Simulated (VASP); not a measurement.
Runs of VASP 6.6.1 on Mg2SO. Symmetry: R3m, No. 160, trigonal system. The conventional cell has a = 3.594 Å, b = 3.594 Å, c = 18.089 Å, α = 90.00°, β = 90.00°, γ = 120.00°. O (site symmetry 3m) has 4 Mg at 1.96 to 2.15 Å within 2.6 Å. S (site symmetry 3m) has 4 Mg at 2.34 to 2.43 Å within 3.1 Å. Mg (site symmetry 3m) has 3 O at 2.15 Å and 1 S at 2.43 Å within 2.8 Å. Mg (site symmetry 3m) has 1 O at 1.96 Å and 3 S at 2.34 Å within 2.6 Å. 

```csv
level,potentials or basis,k mesh,cutoff (eV),grid for exact exchange (PRECFOCK),share of exact exchange,screening parameter,gap on the mesh (eV),pressure (GPa),largest force (eV/Å)
PBE,"VASP PAW PBE potentials, release 64 (O, S, Mg)",4 × 4 × 4,600,-,-,-,1.29,(b),0.12
PBE,"VASP PAW PBE potentials, release 64 (O, S, Mg)",6 × 6 × 6,600,-,-,-,1.30,(a),0.12
LDA,"VASP PAW LDA potentials, release 64 (O, S, Mg)",4 × 4 × 4,600,-,-,-,(c),-3.4,0.05
r2SCAN,"VASP PAW PBE potentials, release 64 (O, S, Mg)",4 × 4 × 4,660,-,-,-,1.83,-0.3,0.01
HSE06,"VASP PAW PBE potentials, release 64 (O, S, Mg)",4 × 4 × 4,520,Normal,0.25,0.2079 1/Å,2.34,-0.2,0.01
```

Alike in all rows: task single point; no spin polarisation; cell as given; smearing gaussian 0.01 eV.

Problem. Estimate the missing entries.

Solution. (a) 1.6; (b) 1.7; (c) 1.07.

Caveats: some runs use coarse meshes; the PAW data sets were made with another functional, which shifts forces and pressure a little (at least some runs).

A k mesh can miss the band edges.

Wall time of the runs with 4 atoms in the input: LDA single point, 96 s; PBE single point (2 runs), 2.1 to 2.2 min each; r2SCAN single point, 6.3 min; HSE06 single point, 39 min. They ran on one MPI rank of Intel Xeon 8481C. Launch command: `mpirun -np 1 vasp_std > vasp.out`. This isn't a like-for-like benchmark. The hosts were shared with other jobs.
